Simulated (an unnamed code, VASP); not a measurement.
## One calculation of B3N4, two programs

The input INCAR:

```
SYSTEM = B3N4
  PREC = Accurate
  ENCUT = 520
  EDIFF = 1E-6
  ISMEAR = 0
  SIGMA = 0.05
  LREAL = .False.
  LASPH = .True.
  NELM = 80
  ALGO = Normal
  ISIF = 2
  LWAVE = .False.
  LCHARG = .True.
  LDIPOL = .True.
  IDIPOL = 3
  DIPOL = 0.5 0.5 0.315
  GGA = PE
  IVDW = 12
  LELF = .True.
  LVHAR = .True.
  LVACPOTAV = .True.
  NBANDS = 42
```

The input KPOINTS:

```
Automatic mesh
0
Gamma
  6 8 1
  0 0 0
```

File POSCAR:

```
B3N4
1.0
    5.0107822389      0.0000000000      0.0000000000
   -1.2526955597      3.3759068817      0.0000000000
    0.0000000000      0.0000000000     23.4409409452
N B
8 6
Direct
    0.0225224603      0.0900898411      0.1706416141
    0.5225224603      0.0900898411      0.1706416141
    0.3069455752      0.2277823008      0.2610541488
    0.8069455752      0.2277823008      0.2610541488
    0.0866484587      0.3466275527      0.3533460338
    0.5866484587      0.3466275527      0.3533460338
    0.3437108248      0.3748772852      0.5264695207
    0.3437108248      0.3748772852      0.5733959646
    0.2842051402      0.1368205610      0.2007528062
    0.7842051402      0.1368205610      0.2007528062
    0.0673540684      0.2694189847      0.2895469474
    0.5673540684      0.2694189847      0.2895469474
    0.3437108248      0.3748772852      0.3814241487
    0.8437108248      0.3748772852      0.3814241487
```

Input for the unnamed code:

```yaml
crystal:
  lattice:
    - [5.0107822389, 0.0, 0.0]
    - [-1.2526955597, 3.3759068817, 0.0]
    - [0.0, 0.0, 23.4409409452]
  atoms:
    - { symbol: "N", position: [0.0225224603, 0.0900898411, 0.1706416141] }
    - { symbol: "N", position: [0.5225224603, 0.0900898411, 0.1706416141] }
    - { symbol: B, position: [0.2842051402, 0.136820561, 0.2007528062] }
    - { symbol: B, position: [0.7842051402, 0.136820561, 0.2007528062] }
    - { symbol: "N", position: [0.3069455752, 0.2277823008, 0.2610541488] }
    - { symbol: "N", position: [0.8069455752, 0.2277823008, 0.2610541488] }
    - { symbol: B, position: [0.0673540684, 0.2694189847, 0.2895469474] }
    - { symbol: B, position: [0.5673540684, 0.2694189847, 0.2895469474] }
    - { symbol: "N", position: [0.0866484587, 0.3466275527, 0.3533460338] }
    - { symbol: "N", position: [0.5866484587, 0.3466275527, 0.3533460338] }
    - { symbol: B, position: [0.3437108248, 0.3748772852, 0.3814241487] }
    - { symbol: B, position: [0.8437108248, 0.3748772852, 0.3814241487] }
    - { symbol: "N", position: [0.3437108248, 0.3748772852, 0.5264695207] }
    - { symbol: "N", position: [0.3437108248, 0.3748772852, 0.5733959646] }
basis:
  ecutwfc: 420
kpoints:
  mp_grid: { grid: [6, 8, 1] }
hamiltonian:
  xc: pbe
  pseudopotentials: { kind: paw, paw: { folder: soft_1 } }
  dispersion: d3bj
scf:
  occupations: { method: gaussian, width: 0.05 }
output:
  forces: true
  eigenvalues: true
  write_density: true
  write_potential: true
  elf: true
  volumetric_format: npy
efield:
  axis: 3
  dipole_correction: true
  ramp_width: 0.04
```

Alike in both runs: task single point; functional PBE; dispersion D3(BJ); k mesh 6 × 8 × 1; occupations gaussian, width 0.05 eV; no spin polarisation.

```csv
,VASP,unnamed code
version,VASP 6.6.1,unnamed code
potentials or method,"VASP PAW PBE potentials, release 64 (N, B)","scalar-relativistic, plane waves, PAW"
plane-wave cutoff (eV),520,420
valence electrons in the cell,58,58
```

|  | VASP | unnamed code | unnamed code less VASP |
| --- | --- | --- | --- |
| gap on the k mesh at the Fermi level (eV) | none | none | - |
| rms of the force components (eV/Å) | 1.167 | 1.071 | -0.0964 |
| work function, face that differs most (eV) | 4.95 | 4.95 | -0.002 |

A gap of «none» marks a metal or a gap that the smearing closes. The unnamed code's warnings: vacuum below fermi, xc potential rough in thin density.

Noted on VASP's run: the standard files for N, O and F lose accuracy on very short bonds.

Cost of the runs:

|  | unnamed code | VASP |
| --- | --- | --- |
| wall time | 199 s | not given |
| run on | 1 thread | 1 core |
| processor | Arm Neoverse N1 | Intel Xeon 6975P-C (Granite Rapids) |
| launch command | `dft run input.yaml --threads 1 --pin off --max-ram 3072MiB --backend cpu --events-out ev --progress --plain --runs-dir out` | `mpirun -np 1 vasp_std > vasp.out` |

Each time is that of a single run on a host shared with other jobs, which can slow it. A time includes anything else that the run computed. The unnamed code was a development build. These times show the scale of the cost.
